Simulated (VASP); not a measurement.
## Se: single point with PBEsol+D3(BJ)

Crystal: Se.

```
Se
1.0
     1.92500    1.11140    0.88167
    -1.92500    1.11140    0.88167
     0.00000   -2.22280    0.88167
Se
1
Direct
  0.00000 0.00000 0.00000
```

* Program: VASP 6.6.1
* Task: single point
* Functional: PBEsol
* Dispersion: D3(BJ)
* Potentials or basis: VASP PAW PBE potentials, release 64 (Se)
* Cutoff: 500 eV
* k mesh: 9 × 9 × 9
* Occupations: gaussian, width 0.1 eV
* Spin: no spin polarisation
* Dipole correction: no
* Further INCAR settings: ALGO = Normal; EDIFF = 1e-06; NBANDS = 9

- Pressure: 141.9 GPa
- Band gap on the k mesh: zero (bands 3 and 4 overlap by 14.58 eV)
- Dispersion energy per atom: -0.676 eV

Stress tensor (GPa, compression positive):
```
140.85   0.00   0.00
  0.00 140.85   0.00
  0.00   0.00 144.04
```

Levels at points of the mesh, in eV from the Fermi level:
```csv
k point,band 1,band 2,band 3,band 4,band 5,band 6,band 7
"(0.00, 0.00, 0.00)",-23.54,5.65,7.90,7.90,12.55,12.55,14.99
```

Run time: 8.9 s on 1 thread of Intel(R) Xeon(R) Processor (Emerald Rapids), on a shared host, peak memory 0.13 GiB.

Caveat: the cell stands under pressure; the PAW data sets were made with another functional, which shifts forces and pressure a little.
